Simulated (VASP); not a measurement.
# Ag (C2/c) in VASP: notebook, part 2 of 2

VASP 6.6.1. Earlier steps stand in the parts before.

## Step 3: Single point, PBE (19.28 Å³/atom)

This run uses another cell than the first one, of 19.28 Å³/atom.

File INCAR:

```
ALGO     = Normal         # electronic algorithm
EDIFF    = 1E-6           # SCF threshold, eV
ENCUT    = 500            # plane-wave cutoff, eV
GGA      = PE             # functional
GGA_COMPAT= F            
ISIF     = 2              # what is computed and relaxed
ISMEAR   = -1             # smearing method
LASPH    = T              # aspherical terms in the spheres
LCHARG   = F              # write CHGCAR
LREAL    = F              # projectors in reciprocal space
LWAVE    = F              # write WAVECAR
NBANDS   = 18             # bands
NELM     = 120            # most SCF steps
PREC     = Accurate       # precision mode
SIGMA    = 0.1            # smearing width, eV
```

File KPOINTS:

```
k-points
0
Gamma
  16 16 8
```

File POSCAR:

```
Ag
1.0
   -2.0104582636      1.6523609144      1.4754757216
    1.6523609144     -2.0104582636      1.4754757216
    3.8268309977      3.8268309977     -2.1313316724
Ag
2
Direct
    0.9581320990      0.0418679010      1.0000000000
    0.7918679010      0.2081320990      0.5000000000
```

Potentials or basis: VASP PAW PBE potentials, release 64 (Ag).

The run is started by

```sh
> cat potpaw_PBE.64/Ag/POTCAR > POTCAR
> mpirun -np 1 vasp_std > vasp.out
```

OUTCAR:

```text
EDIFF = 1E-6
   ENCUT = 500
   GGA = PE
   ISIF = 2
   ISMEAR = -1
   LASPH = T
   LREAL = F
   NELM = 120
   PREC = Accurate

 ion  position               nearest neighbor table
   1  0.958  0.042  0.000-   2 3.02   2 3.02   2 3.03   2 3.03   2 3.03   2 3.03
   2  0.792  0.208  0.500-   1 3.02   1 3.02   1 3.03   1 3.03   1 3.03   1 3.03

  Warning from LATTYP: Got some problem with cell dimensions!
  Tried to take original basis but could not verify dimensions!
  LATTYP: Found a base centered monoclinic cell.
 ALAT       =     2.9940911548
 B/A-ratio  =     1.7300771053
 C/A-ratio  =     1.6611151631
 COS(beta)  =    -0.0044073339

  Lattice vectors:

 A1 = (  -2.0104582636,   1.6523609144,   1.4754757216)
 A2 = (   1.6523609144,  -2.0104582636,   1.4754757216)
 A3 = (   3.4687336485,   3.4687336485,   0.8196197708)

Analysis of symmetry for initial positions (statically):
=====================================================================
 Subroutine PRICEL returns:
 Original cell was already a primitive cell.

 Routine SETGRP: Setting up the symmetry group for a
 base centered monoclinic supercell.

 Subroutine GETGRP returns: Found  4 space group operations
 (whereof  2 operations were pure point group operations)
 out of a pool of  4 trial point group operations.

The static configuration has the point symmetry C_2 .
 The point group associated with its full space group is C_2h.

Analysis of symmetry for dynamics (positions and initial velocities):
=====================================================================
 Subroutine PRICEL returns:
 Original cell was already a primitive cell.

 Routine SETGRP: Setting up the symmetry group for a
 base centered monoclinic supercell.

 Subroutine GETGRP returns: Found  4 space group operations
 (whereof  2 operations were pure point group operations)
 out of a pool of  4 trial point group operations.

The dynamic configuration has the point symmetry C_2 .
 The point group associated with its full space group is C_2h.

 Subroutine INISYM returns: Found  4 space group operations
 (whereof  2 operations are pure point group operations),
 and found     1 'primitive' translations

----------------------------------------------------------------------------------------

                                     Primitive cell

  volume of cell :      38.5679

  direct lattice vectors                    reciprocal lattice vectors
    -2.010458264  1.652360914  1.475475722    -0.035299892  0.237713858  0.363436649
     1.652360914 -2.010458264  1.475475722     0.237713858 -0.035299892  0.363436649
     3.826830998  3.826830998 -2.131331672     0.140126897  0.140126897  0.034008740

  length of vectors
     2.991532655  2.991532655  5.816514907     0.435706505  0.435706505  0.201066379

  position of ions in fractional coordinates (direct lattice)
     0.958132099  0.041867901  0.000000000
     0.791867901  0.208132099  0.500000000

  ion indices of the primitive-cell ions
   primitive index   ion index
                 1           1
                 2           2

----------------------------------------------------------------------------------------

 KPOINTS: k-points

Automatic generation of k-mesh.
 Grid dimensions read from file:
 generate k-points for:   16   16    8

 Generating k-lattice:

  Cartesian coordinates                     Fractional coordinates (reciprocal lattice)
    -0.002206243  0.014857116  0.022714791     0.062500000  0.000000000  0.000000000
     0.014857116 -0.002206243  0.022714791     0.000000000  0.062500000  0.000000000
     0.017515862  0.017515862  0.004251093     0.000000000  0.000000000  0.125000000

  Length of vectors
     0.027231657  0.027231657  0.025133297

  Shift w.r.t. Gamma in fractional coordinates (k-lattice)
     0.000000000  0.000000000  0.000000000

 Subroutine IBZKPT returns following result:
 ===========================================

 Found    554 irreducible k-points:

 Following reciprocal coordinates:
            Coordinates               Weight
  0.000000  0.000000  0.000000      1.000000
  0.062500  0.000000  0.000000      4.000000
  0.125000  0.000000  0.000000      4.000000
  0.187500  0.000000 -0.000000      4.000000
  0.250000  0.000000  0.000000      4.000000
  0.312500  0.000000 -0.000000      4.000000
[... 16 lines left out ...]
 -0.125000  0.062500  0.000000      4.000000
 -0.062500  0.062500  0.000000      2.000000
 [... further k-points ...]
   k-points           NKPTS =    554   k-points in BZ     NKDIM =    554   number of bands    NBANDS=     18
   number of dos      NEDOS =    301   number of ions     NIONS =      2
   total plane-waves  NPLWV =  24192
   dimension x,y,z NGX =    24 NGY =   24 NGZ =   42
   dimension x,y,z NGXF=    48 NGYF=   48 NGZF=   84
   ions per type =               2
   NGX,Y,Z   is equivalent  to a cutoff of  13.34, 13.34, 12.00 a.u.
   NGXF,Y,Z  is equivalent  to a cutoff of  26.67, 26.67, 24.01 a.u.
 SYSTEM =  unknown system
   PREC   = accura    normal or accurate (medium, high low for compatibility)
   ISTART =      0    job   : 0-new  1-cont  2-samecut
   ICHARG =      2    charge: 1-file 2-atom 10-const
   ISPIN  =      1    spin polarized calculation?
   LNONCOLLINEAR =      F non collinear calculations
   LSORBIT =      F    spin-orbit coupling
   LASPH  =      T    aspherical Exc in radial PAW
   ENCUT  =  500.0 eV  36.75 Ry    6.06 a.u.   5.45  5.45 10.60*2*pi/ulx,y,z
   NELM   =    120;   NELMIN=  2; NELMDL= -5     # of ELM steps
   EDIFF  = 0.1E-05   stopping-criterion for ELM
   LREAL  =      F    real-space projection
   EDIFFG = 0.1E-04   stopping-criterion for IOM
   NSW    =      0    number of steps for IOM
   IBRION =     -1    ionic relax: 0-MD 1-quasi-New 2-CG
   NFREE  =      0    steps in history (QN), initial steepest desc. (CG)
   ISIF   =      2    stress and relaxation
   ISYM   =      2    0-nonsym 1-usesym 2-fastsym
   POTIM  = 0.5000    time-step for ionic-motion
   TEBEG  =    0.0;   TEEND  =   0.0 temperature during run
   PSTRESS=    0.0 pullay stress
   NELECT =      22.0000    total number of electrons
   NUPDOWN=      -1.0000    fix difference up-down
   EMIN   =  10.00;   EMAX   =-10.00  energy-range for DOS
   EFERMI =   0.00;   METHOD = LEGACY
   ISMEAR =    -1;   SIGMA  =   0.10  broadening in eV -4-tet -1-fermi 0-gaus
   EFERMI_NEDOS =   21; number of points for ismear=-14 and -15
   IALGO  =     38    algorithm
   IMIX   =      4    mixing-type and parameters
     AMIX     =   0.40;   BMIX     =  1.00
     AMIX_MAG =   1.60;   BMIX_MAG =  1.00
  volume/ion in A,a.u.               =      19.28       130.13
  Fermi-wavevector in a.u.,A,eV,Ry     =   1.357710  2.565700 25.080662  1.843377
  Thomas-Fermi vector in A             =   2.484605
   LORBIT       =      0    0 simple, 1 ext, 2 COOP (PROOUT), +10 PAW based schemes
   GGA     = PE    functional components
   LHFCALC =     F    Hartree Fock is set to
   AEXX    =    0.0000 exact exchange contribution
   IVDW    =     0    specifies the selected vdW correction
   LEPSILON=     F    determine dielectric tensor
   LRPA    =     F    only Hartree local field effects (RPA)
 non-spin polarized calculation
  energy-cutoff  :      500.00
  volume of cell :       38.57
 maximum number of plane-waves:      1003
 NGX is ok and might be reduce to    24

 number of electron      22.0000002 magnetization

 Free energy of the ion-electron system (eV)
  ---------------------------------------------------
  ext. energy  EPLUGINS =         0.00000000
  ---------------------------------------------------
  free energy    TOTEN  =        -5.38332087 eV

  energy without entropy =       -5.36410626  energy(sigma->0) =       -5.37371356

 E-fermi :   6.8378     XC(G=0): -11.4889

 val. band max:        6.8300935743   @ k =   0.4375   0.0000   0.0000
 cond. band min:       6.8584124894   @ k =   0.3125   0.0625   0.2500
 fundamental gap:      0.0283189151
 Fermi energy:         6.8378268999

 k-point     1 :       0.0000    0.0000    0.0000
  band No.  band energies     occupation
      1      -0.0747      2.00000
      2       1.1319      2.00000
      3       2.3720      2.00000
      4       2.5016      2.00000
      5       2.5109      2.00000
      6       2.6794      2.00000
[... 10 lines left out ...]
     17      23.9731      0.00000
     18      24.1602      0.00000
[... 463 lines left out ...]
 k-point    24 :      -0.0625    0.0625    0.0000
  band No.  band energies     occupation
      1       0.0255      2.00000
      2       1.1882      2.00000
      3       2.3408      2.00000
      4       2.5402      2.00000
      5       2.5500      2.00000
      6       2.6673      2.00000
[... 10 lines left out ...]
     17      23.6408      0.00000
     18      24.6728      0.00000

 [... further k-points ...]
[... 5 lines left out ...]
  --------------------------------------------------------------------------------------
  -------------------------------------------------------------------------------------
  Total       -1.3385961     -1.3385961     -1.2634074     -0.0846601     -0.0087701     -0.0087702
  in kB      -55.6075945    -55.6075945    -52.4841257     -3.5169282     -0.3643264     -0.3643281
  external PRESSURE =     -54.5664382 kB  Pullay stress =       0.0000000 kB

 VOLUME and BASIS-vectors are now :
 -----------------------------------------------------------------------------
  energy-cutoff  :      500.00
  volume of cell :       38.57
      direct lattice vectors                 reciprocal lattice vectors
    -2.010458264  1.652360914  1.475475722    -0.035299892  0.237713858  0.363436649
     1.652360914 -2.010458264  1.475475722     0.237713858 -0.035299892  0.363436649
     3.826830998  3.826830998 -2.131331672     0.140126897  0.140126897  0.034008740

 POSITION                                       TOTAL-FORCE (eV/Angst)
 -----------------------------------------------------------------------------------
     -1.85710      1.49901      1.47548        -0.002293      0.002293      0.000000
      0.66531      2.80343      0.40981         0.002293     -0.002293     -0.000000
 -----------------------------------------------------------------------------------
    total drift:                               -0.000000     -0.000000      0.000000

  FREE ENERGIE OF THE ION-ELECTRON SYSTEM (eV)
  ---------------------------------------------------
  free  energy   TOTEN  =        -5.3833208699 eV

  energy  without entropy=       -5.3641062559  energy(sigma->0) =       -5.37371356
```

It took 3.7 min on 1 thread of Oxide Virtual Turin-like, shared host; peak memory 0.37 GiB.

What came out:

```yaml
Free_energy: -5.3833 eV
Pressure: -5.5 GPa
Largest_force: 0.003 eV/Å
Band_gap_on_the_k_mesh: zero (bands 11 and 12 overlap by 6.67 eV)
```

Forces on the atoms (eV/Å):
```
Ag  -0.002  0.002  0.000
Ag   0.002 -0.002  0.000
```

Levels at points of the mesh, in eV from the Fermi level:
```
           k point  band 7  band 8  band 9  band 10  band 11  band 12  band 13  band 14  band 15  band 16
(0.00, 0.00, 0.00)   -4.15   -3.81   -3.81    -3.04    -3.04    -0.19     2.74    15.40    16.68    17.10
(0.50, 0.00, 0.00)   -3.07   -3.06   -2.84    -2.84     0.90     0.94     3.93     3.99    12.78    12.78
(0.50, 0.50, 0.00)   -3.52   -2.92   -2.90    -2.80     0.21     1.36     6.25     6.58     8.24     9.54
(0.00, 0.00, 0.50)   -4.14   -4.14   -3.30    -3.30    -3.29    -3.29     9.89     9.89    15.72    15.72
(0.50, 0.00, 0.50)   -3.52   -2.92   -2.90    -2.80     0.20     1.34     6.24     6.59     8.22     9.53
(0.50, 0.50, 0.50)   -3.07   -3.07   -2.84    -2.84     0.94     0.94     3.97     3.97    12.75    12.75
```

Caveat: the cell stands under tension.

## Step 4: Single point, PBE (20.00 Å³/atom)

This run uses another cell than the first one, of 20.00 Å³/atom.

File INCAR:

```
SYSTEM = Ag
ALGO = Normal
EDIFF = 1E-6
ENCUT = 500
GGA = PE
GGA_COMPAT = .False.
ISIF = 2
ISMEAR = -1
LASPH = .True.
LCHARG = .False.
LREAL = .False.
LWAVE = .False.
NBANDS = 18
NELM = 120
PREC = Accurate
SIGMA = 0.1
```

File KPOINTS:

```
k-points
0
Gamma
  16 16 8
  0 0 0
```

File POSCAR:

```
Ag
1.0
   -2.0349784638      1.6725136435      1.4934711015
    1.6725136435     -2.0349784638      1.4934711015
    3.8735042683      3.8735042683     -2.1573260839
Ag
2
Direct
    0.9581320990      0.0418679010      1.0000000000
    0.7918679010      0.2081320990      0.5000000000
```

Potentials or basis: VASP PAW PBE potentials, release 64 (Ag).

The run is started by

```sh
> cat potpaw_PBE.64/Ag/POTCAR > POTCAR
> mpirun -np 1 vasp_std > vasp.out
```

OUTCAR:

```text
SYSTEM = Ag
   EDIFF = 1E-6
   ENCUT = 500
   GGA = PE
   ISIF = 2
   ISMEAR = -1
   LASPH = .True.
   LREAL = .False.
   NELM = 120
   PREC = Accurate

 ion  position               nearest neighbor table
   1  0.958  0.042  0.000-   2 3.06   2 3.06   2 3.07   2 3.07   2 3.07   2 3.07
   2  0.792  0.208  0.500-   1 3.06   1 3.06   1 3.07   1 3.07   1 3.07   1 3.07

  Warning from LATTYP: Got some problem with cell dimensions!
  Tried to take original basis but could not verify dimensions!
  LATTYP: Found a base centered monoclinic cell.
 ALAT       =     3.0306080604
 B/A-ratio  =     1.7300771053
 C/A-ratio  =     1.6611151632
 COS(beta)  =    -0.0044073339

  Lattice vectors:

 A1 = (  -2.0349784638,   1.6725136435,   1.4934711015)
 A2 = (   1.6725136435,  -2.0349784638,   1.4934711015)
 A3 = (   3.5110394480,   3.5110394480,   0.8296161191)

Analysis of symmetry for initial positions (statically):
=====================================================================
 Subroutine PRICEL returns:
 Original cell was already a primitive cell.

 Routine SETGRP: Setting up the symmetry group for a
[... 167 lines left out ...]

  energy without entropy =       -5.30728727  energy(sigma->0) =       -5.31688680

 E-fermi :   6.4144     XC(G=0): -11.2826

 val. band max:        6.4085311889   @ k =   0.4375  -0.0000   0.1250
 cond. band min:       6.4288379298   @ k =   0.3125   0.0625   0.2500
 fundamental gap:      0.0203067409
 Fermi energy:         6.4143524869

 k-point     1 :       0.0000    0.0000    0.0000
  band No.  band energies     occupation
      1      -0.2683      2.00000
      2       0.8887      2.00000
      3       2.0507      2.00000
      4       2.1731      2.00000
      5       2.1817      2.00000
      6       2.3387      2.00000
[... 481 lines left out ...]
      5       2.2185      2.00000
      6       2.3277      2.00000
[... 10 lines left out ...]
     17      23.0229      0.00000
     18      24.0029      0.00000

 [... further k-points ...]

------------------------ aborting loop because EDIFF is reached ----------------------------------------

  FORCE on cell =-STRESS in cart. coord.  units (eV):
  Direction    XX          YY          ZZ          XY          YZ          ZX
  --------------------------------------------------------------------------------------
  -------------------------------------------------------------------------------------
  Total       -1.8370602     -1.8370602     -1.7773805     -0.0706566     -0.0065041     -0.0065041
  in kB      -73.5891292    -73.5891292    -71.1984718     -2.8303696     -0.2605422     -0.2605410
  external PRESSURE =     -72.7922434 kB  Pullay stress =       0.0000000 kB

 VOLUME and BASIS-vectors are now :
 -----------------------------------------------------------------------------
  energy-cutoff  :      500.00
  volume of cell :       40.00
      direct lattice vectors                 reciprocal lattice vectors
    -2.034978464  1.672513644  1.493471101    -0.034874550  0.234849557  0.359057468
     1.672513644 -2.034978464  1.493471101     0.234849557 -0.034874550  0.359057468
     3.873504268  3.873504268 -2.157326084     0.138438457  0.138438457  0.033598956

 POSITION                                       TOTAL-FORCE (eV/Angst)
 -----------------------------------------------------------------------------------
     -1.87975      1.51729      1.49347        -0.002278      0.002278      0.000000
      0.67342      2.83762      0.41481         0.002278     -0.002278     -0.000000
 -----------------------------------------------------------------------------------
    total drift:                               -0.000000     -0.000000      0.000000

  FREE ENERGIE OF THE ION-ELECTRON SYSTEM (eV)
  ---------------------------------------------------
  free  energy   TOTEN  =        -5.3264863321 eV

  energy  without entropy=       -5.3072872686  energy(sigma->0) =       -5.31688680
```

OSZICAR:

```text
N       E                     dE             d eps       ncg     rms          rms(c)
DAV:   1     0.120148887884E+03    0.12015E+03   -0.10990E+04 19952   0.113E+03
DAV:   2    -0.377617898593E+01   -0.12393E+03   -0.11720E+03 20662   0.253E+02
DAV:   3    -0.571696341266E+01   -0.19408E+01   -0.19347E+01 22906   0.359E+01
DAV:   4    -0.572352626617E+01   -0.65629E-02   -0.65623E-02 21734   0.209E+00
DAV:   5    -0.572359100288E+01   -0.64737E-04   -0.64736E-04 21782   0.221E-01    0.495E+00
DAV:   6    -0.533581566203E+01    0.38778E+00   -0.10936E+00 20698   0.107E+01    0.348E+00
DAV:   7    -0.532953827813E+01    0.62774E-02   -0.97117E-03 21030   0.832E-01    0.210E+00
DAV:   8    -0.532644911565E+01    0.30892E-02   -0.11858E-03 21010   0.314E-01    0.681E-02
DAV:   9    -0.532647347852E+01   -0.24363E-04   -0.21760E-05 22472   0.331E-02    0.319E-02
DAV:  10    -0.532648601467E+01   -0.12536E-04   -0.81627E-06 21924   0.257E-02    0.384E-03
DAV:  11    -0.532648633211E+01   -0.31745E-06   -0.14049E-07 11590   0.344E-03
   1 F= -.53264863E+01 E0= -.53168868E+01  d E =-.191991E-01
```

stdout:

```text
POSCAR found type information on POSCAR Ag
 POSCAR found :  1 types and       2 ions
 scaLAPACK will be used
 LDA part: xc-table for (Slater+PW92), standard interpolation
 POSCAR, INCAR and KPOINTS ok, starting setup
 FFT: planning ... GRIDC
 FFT: planning ... GRID_SOFT
 FFT: planning ... GRID
 WAVECAR not read
 entering main loop
```

It took 3.2 min on 1 thread of Oxide Virtual Turin-like, shared host; peak memory 0.38 GiB.

Results:

* Free energy: -5.3265 eV
* Pressure: -7.3 GPa
* Largest force: 0.003 eV/Å
* Band gap on the k mesh: zero (bands 11 and 12 overlap by 6.56 eV)

Forces in eV/Å, atoms in the order of the input:
```
Ag  -0.002  0.002  0.000
Ag   0.002 -0.002  0.000
```

Stress tensor (GPa, compression positive):
```
-7.36 -0.28 -0.03
-0.28 -7.36 -0.03
-0.03 -0.03 -7.12
```

Caveat: the cell stands under tension.

## Step 5: Summary

```csv
cell,gap on the mesh (eV),pressure (GPa)
"a = 2.954, b = 2.954, c = 5.744 Å, angles 105.0, 105.0, 119.9°, 2 atoms",none,-3.0
"a = 2.992, b = 2.992, c = 5.817 Å, angles 105.0, 105.0, 119.9°, 2 atoms",none,-5.5
"a = 3.028, b = 3.028, c = 5.887 Å, angles 105.0, 105.0, 119.9°, 2 atoms",none,-7.3
```

Alike in all rows: task single point; level PBE; potentials or basis VASP PAW PBE potentials, release 64 (Ag); no spin polarisation; k mesh 16 × 16 × 8; cutoff (eV) 500; smearing fermi-dirac 0.1 eV.

Caveats: the cell stands under tension.

Total energies depend on the potentials used, so only differences within one code and one set of settings carry meaning.

The gap in the log of VASP goes by the Fermi energy; the results here count the filled bands.